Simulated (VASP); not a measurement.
Crystal: Ag2ClF.

```
F Cl Ag
1.0
     1.94332    1.12198    5.32831
    -1.94332    1.12198    5.32831
     0.00000   -2.24396    5.32831
F Cl Ag
1 1 2
Cartesian
  1.9433 1.1220 5.3283
  0.0000 0.0000 7.9925
  0.0000 0.0000 4.2462
  0.0000 0.0000 11.7387
```

Base run:

```yaml
Program: VASP 6.6.1
Functional: PBE
Potentials_or_basis: VASP PAW PBE potentials, release 64 (F, Cl, Ag)
Cutoff: 600 eV
k_mesh: 6 × 6 × 6
Occupations: fermi-dirac, width 0.02 eV
Spin: no spin polarisation
```

Its results: band gap on the k mesh zero (filled and empty bands touch); pressure 2.6 GPa.

The run is repeated on the same cell with these changes: functional from PBE to r2SCAN; cutoff from 600 eV to 660 eV. What comes out?

Band gap on the k mesh 0.31 eV; pressure 0.0 GPa.

Caveats: semilocal functionals underestimate gaps, and a narrow one can read as zero; the PAW data sets were made with another functional, which shifts forces and pressure a little (at least some runs).

A k mesh can miss the band edges.

Wall time of the runs with 4 atoms in the input: PBE single point, 83 s; r2SCAN single point, 5.8 min. They ran on one MPI rank of Intel Xeon (Emerald Rapids). Launch command: `mpirun -np 1 vasp_std > vasp.out`. The times give a sense of scale, and aren't a controlled comparison. The hosts were shared with other jobs.
